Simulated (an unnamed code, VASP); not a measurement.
Al2O3: VASP beside the unnamed code

File INCAR:

```
  PREC = Accurate
  ENCUT = 520
  EDIFF = 1E-6
  ISMEAR = 0
  SIGMA = 0.01
  LREAL = False
  LASPH = True
  NELM = 60
  ALGO = Normal
  ISIF = 2
  LWAVE = False
  LCHARG = False
  NBANDS = 20
```

File KPOINTS:

```
regular mesh
0
Gamma
  12 12 2
```

POSCAR

```
Al2O3
1.0
    2.8843249500      0.0000000000      0.0000000000
   -1.4421624700      2.4978986800      0.0000000000
    0.0000000000      0.0000000000      9.3367544600
Al O
2 3
Direct
    0.0000000000      0.0000000000      0.1499923300
    0.0000000000      0.0000000000      0.8500076700
    0.3283291272      0.6566582543      0.2223169200
    0.6666666667      0.3333333333      0.0000000000
    0.3333333333      0.6666666667      0.7776830800
```

Input for the unnamed code:

```yaml
crystal:
  lattice:
    - [2.88432495, 0.0, 0.0]
    - [-1.44216247, 2.49789868, 0.0]
    - [0.0, 0.0, 9.33675446]
  atoms:
    - { symbol: Al, position: [0.0, 0.0, 0.14999233] }
    - { symbol: Al, position: [0.0, 0.0, 0.85000767] }
    - { symbol: O, position: [0.3283291271752748, 0.6566582543158502, 0.22231692] }
    - { symbol: O, position: [0.6666666666666666, 0.3333333333333333, 0.0] }
    - { symbol: O, position: [0.3333333333333333, 0.6666666666666666, 0.77768308] }
kpoints:
  mp_grid:
    grid: [12, 12, 2]
hamiltonian:
  xc: lda
scf:
  occupations:
    method: fixed
output:
  forces: true
```

Alike in both runs: task single point; functional LDA; k mesh 12 × 12 × 2; no spin polarisation.

```csv
,VASP,unnamed code
version,VASP 6.6.1,unnamed code
potentials or method,"VASP PAW LDA potentials, release 64 (Al, O)","plane waves, PAW"
plane-wave cutoff (eV),520,420
occupations,"gaussian, width 0.01 eV",fixed
valence electrons in the cell,24,24
```

The unnamed code gave:

```
rms of the force components (eV/Å) : 0.244
```

Q: What did VASP give for the same quantities?

A: rms of the force components (eV/Å): 0.240.

LDA's correlation is that of Perdew and Zunger in VASP and of Perdew and Wang (1992) in the unnamed code. Atom by atom the forces differ by 0.012 eV/Å (rms over components).

How long it took:

- unnamed code: 8.3 s of wall time on 1 thread of an Arm Neoverse V1.

Each run was timed once on a host shared with other jobs, which can slow it. A time includes anything else that the run computed. The unnamed code was a development build. These times show the scale of the cost.
